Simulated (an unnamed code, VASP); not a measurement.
## CuRe2: VASP beside the unnamed code

```
CELL_PARAMETERS angstrom
-1.58573 1.58573 4.17571
1.58573 -1.58573 4.17571
1.58573 1.58573 -4.17571
ATOMIC_POSITIONS crystal
Cu 0.00000 0.00000 0.00000
Re 0.66841 0.66841 0.00000
Re 0.33159 0.33159 0.00000
```

Alike in both runs: functional PBE; k mesh 8 × 8 × 8; occupations gaussian, width 0.1 eV; no spin polarisation.

The unnamed code relaxed the structure, and its values are those at the end. VASP's run is a single point on that final structure, the one shown.

|  | VASP | unnamed code |
| --- | --- | --- |
| version | VASP 6.6.1 | unnamed code |
| potentials or method | VASP PAW PBE potentials, release 64 (Cu, Re) | scalar-relativistic, plane waves, PAW |
| plane-wave cutoff (eV) | 520 | 420 |
| valence electrons in the cell | 25 | 49 |

VASP gave:

* gap on the k mesh at the Fermi level (eV): none
* pressure (GPa): -0.4
* rms of the force components (eV/Å): 0.051

Task: Which values does the unnamed code return?

Result: gap on the k mesh at the Fermi level (eV): none; pressure (GPa): 0.0; rms of the force components (eV/Å): 0.003.

A gap of «none» marks a metal or a gap that the smearing closes. The functional is the same, so the differences come from potentials, cutoffs and numerics. VASP's potentials hold 25 valence electrons a cell and the unnamed code's 49, so a difference there can come from the potentials and not from the codes.

Neither program's run includes spin-orbit coupling.

Run times:

|  | VASP | unnamed code |
| --- | --- | --- |
| wall time | not given | 12 s |
| run on | 1 core | 1 thread |
| processor | Intel Xeon Platinum 8488C (Sapphire Rapids) | Intel Xeon 6975P-C (Granite Rapids) |
| launch command | `mpirun -np 1 vasp_std > vasp.out` | `dft run input.yaml --threads 1 --pin off --max-ram 2560MiB --backend cpu --events-out ev --progress --plain --runs-dir out` |

Each run was timed once on a host shared with other jobs, which can slow it. The unnamed code's time covers its whole relaxation, of 6 steps. The unnamed code was a development build.
